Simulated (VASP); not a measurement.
# FePt (P4/mmm) in VASP: notebook, part 2 of 2

VASP 6.6.1. Earlier steps stand in the parts before.

### Step 4. Single point, PBE, collinear spin, ferromagnetic start

Contents of INCAR:

```
SYSTEM = FePt
ALGO = Normal
EDIFF = 1E-6
ENCUT = 690
GGA = PE
GGA_COMPAT = .FALSE.
ISIF = 2
ISMEAR = -1
ISPIN = 2
LASPH = .TRUE.
LCHARG = .FALSE.
LMAXMIX = 4
LORBIT = 11
LREAL = .FALSE.
LWAVE = .FALSE.
MAGMOM = 0 1.5
NBANDS = 28
NELM = 200
NUPDOWN = 1.5
PREC = Accurate
SIGMA = 0.05
```

Contents of KPOINTS:

```
k-points
0
G
  8 8 6
  0 0 0
```

Contents of POSCAR:

```
FePt
1.0
    2.7235000000      0.0000000000      0.0000000000
    0.0000000000      2.7235000000      0.0000000000
    0.0000000000      0.0000000000      3.7200000000
Pt Fe
1 1
Direct
    0.5000000000      0.5000000000      0.5000000000
    0.0000000000      0.0000000000      0.0000000000
```

Potentials or basis: VASP PAW PBE potentials, release 64 (Pt_sv_GW, Fe_sv).

Launch:

```console
cat potpaw_PBE.64/Pt_sv_GW/POTCAR potpaw_PBE.64/Fe_sv/POTCAR > POTCAR
mpirun -np 1 vasp_std > vasp.out
```

OUTCAR:

```text
SYSTEM = FePt
   EDIFF = 1E-6
   ENCUT = 690
   GGA = PE
   ISIF = 2
   ISMEAR = -1
   ISPIN = 2
   LASPH = .TRUE.
   LORBIT = 11
   LREAL = .FALSE.
   NELM = 200
   NUPDOWN = 1.5
   PREC = Accurate

 ion  position               nearest neighbor table
   1  0.500  0.500  0.500-   2 2.68   2 2.68   2 2.68   2 2.68   2 2.68   2 2.68   2 2.68   2 2.68

   2  0.000  0.000  0.000-   1 2.68   1 2.68   1 2.68   1 2.68   1 2.68   1 2.68   1 2.68   1 2.68

  LATTYP: Found a simple tetragonal cell.
 ALAT       =     2.7235000000
 C/A-ratio  =     1.3658894804

  Lattice vectors:

 A1 = (   2.7235000000,   0.0000000000,   0.0000000000)
 A2 = (   0.0000000000,   2.7235000000,   0.0000000000)
 A3 = (   0.0000000000,   0.0000000000,   3.7200000000)

Analysis of symmetry for initial positions (statically):
=====================================================================
 Subroutine PRICEL returns:
 Original cell was already a primitive cell.

 Routine SETGRP: Setting up the symmetry group for a
 simple tetragonal supercell.

[... 939 lines left out ...]
      1     -88.1094      1.00000
      2     -75.1324      1.00000
      3     -42.2180      1.00000
      4     -42.0821      1.00000
      5     -42.0821      1.00000
      6     -41.2417      1.00000
[... 733 lines left out ...]
     27      31.2647      0.00000
     28      32.6783      0.00000

 [... further k-points ...]
[... 5 lines left out ...]
  --------------------------------------------------------------------------------------
  -------------------------------------------------------------------------------------
  Total       -1.8511696     -1.8511696     -0.9395594      0.0000000      0.0000000     -0.0000000
  in kB     -107.4877808   -107.4877808    -54.5553206      0.0000000      0.0000000     -0.0000000
  external PRESSURE =     -89.8436274 kB  Pullay stress =       0.0000000 kB

 VOLUME and BASIS-vectors are now :
 -----------------------------------------------------------------------------
  energy-cutoff  :      690.00
  volume of cell :       27.59
      direct lattice vectors                 reciprocal lattice vectors
     2.723500000  0.000000000  0.000000000     0.367174592  0.000000000  0.000000000
     0.000000000  2.723500000  0.000000000     0.000000000  0.367174592  0.000000000
     0.000000000  0.000000000  3.720000000     0.000000000  0.000000000  0.268817204

 POSITION                                       TOTAL-FORCE (eV/Angst)
 -----------------------------------------------------------------------------------
      1.36175      1.36175      1.86000         0.000000      0.000000      0.000000
      0.00000      0.00000      0.00000         0.000000      0.000000      0.000000
 -----------------------------------------------------------------------------------
    total drift:                                0.000000      0.000000     -0.000000

  FREE ENERGIE OF THE ION-ELECTRON SYSTEM (eV)
  ---------------------------------------------------
  free  energy   TOTEN  =       -14.3690428877 eV

  energy  without entropy=      -14.3299505557  energy(sigma->0) =      -14.34949672

 total charge

# of ion       s       p       d       f       tot
--------------------------------------------------
    1        4.474   6.104   7.395   0.020  17.993
    2        2.149   6.014   5.531   0.000  13.695
--------------------------------------------------
tot          6.623  12.119  12.926   0.020  31.688

 magnetization (x)

# of ion       s       p       d       f       tot
--------------------------------------------------
    1       -0.068  -0.011   0.045   0.000  -0.033
    2        0.002   0.001   1.492   0.000   1.495
--------------------------------------------------
tot         -0.066  -0.010   1.537   0.000   1.461
```

Wall time 3.3 min (1 thread of Intel Xeon Platinum 8259CL at 2.50GHz (Skylake/Cascade Lake), shared host); peak memory 0.25 GiB.

What came out:

```
Free energy                                           : -14.3690 eV
Pressure                                              : -9.0 GPa
Net moment                                            : 1.50 μB per cell
Site moments                                          : Pt -0.03; Fe +1.50 μB
Valence electrons inside the program's atomic spheres : Pt 17.99; Fe 13.70
```

Stress tensor (GPa, compression positive):
```
-10.75   0.00   0.00
  0.00 -10.75   0.00
  0.00   0.00  -5.46
```

Caveat: the stress differs along the axes, from -11 to -5 GPa; the total moment is fixed, so each spin has its own Fermi level and the state may be an excited one.

### Step 5. Single point, PBE, collinear spin, ferromagnetic start

Contents of INCAR:

```
SYSTEM = FePt
PREC = Accurate
ENCUT = 690
EDIFF = 1E-6
ISMEAR = -1
SIGMA = 0.05
LREAL = .FALSE.
LASPH = .TRUE.
NELM = 200
ALGO = Normal
ISIF = 2
LWAVE = .FALSE.
LCHARG = .FALSE.
ISPIN = 2
MAGMOM = 0 2.2
LORBIT = 11
NUPDOWN = 2.2
LMAXMIX = 4
GGA = PE
NBANDS = 28
GGA_COMPAT = .FALSE.
```

Contents of KPOINTS:

```
Automatic mesh
0
G
  8 8 6
  0 0 0
```

POSCAR is that of step 4.

Launch:

```console
cat potpaw_PBE.64/Pt_sv_GW/POTCAR potpaw_PBE.64/Fe_sv/POTCAR > POTCAR
mpirun -np 1 vasp_std > vasp.out
```

It took 54 s on 1 thread of AMD EPYC 9R45 (Zen 5), shared host; peak memory 0.22 GiB.

Results (log left out):

```
Free energy                                           : -14.5924 eV
Pressure                                              : -5.0 GPa
Net moment                                            : 2.20 μB per cell
Site moments                                          : Pt +0.03; Fe +2.12 μB
Valence electrons inside the program's atomic spheres : Pt 18.01; Fe 13.69
```

Stress tensor (GPa, compression positive):
```
-6.28  0.00  0.00
 0.00 -6.28  0.00
 0.00  0.00 -2.44
```

Caveat: the cell stands under tension; the total moment is fixed, so each spin has its own Fermi level and the state may be an excited one.

### Step 6. Overview

```tsv
level	potentials or basis	spin	fixed moment (μB)	cell	k mesh	pressure (GPa)	moment (μB)
LDA	VASP PAW LDA potentials, release 64 (Pt_sv_GW, Fe_sv)	non-collinear, typed start, SOC	-	a = 2.724, b = 2.724, c = 3.720 Å, 2 atoms	7 × 7 × 5	-13.2	3.10
LDA	VASP PAW LDA potentials, release 64 (Pt_sv_GW, Fe_sv)	collinear, ferromagnetic start	-	a = 2.687, b = 2.687, c = 3.670 Å, 2 atoms	10 × 10 × 7	-4.4	3.16
PBE	VASP PAW PBE potentials, release 64 (Pt_sv_GW, Fe_sv)	collinear, ferromagnetic start	1.5	a = 2.724, b = 2.724, c = 3.720 Å, 2 atoms	8 × 8 × 6	-9.0	1.50
PBE	VASP PAW PBE potentials, release 64 (Pt_sv_GW, Fe_sv)	collinear, ferromagnetic start	2.2	a = 2.724, b = 2.724, c = 3.720 Å, 2 atoms	8 × 8 × 6	-5.0	2.20
```

Alike in all rows: task single point; cutoff (eV) 690; smearing fermi-dirac 0.05 eV.

Caveats: the cell stands under tension (at least some runs); the total moment is fixed, so each spin has its own Fermi level and the state may be an excited one (at least some runs); the stress differs along the axes, from -11 to -5 GPa (at least some runs).

Absolute energies hang on the potentials; compare differences alone.
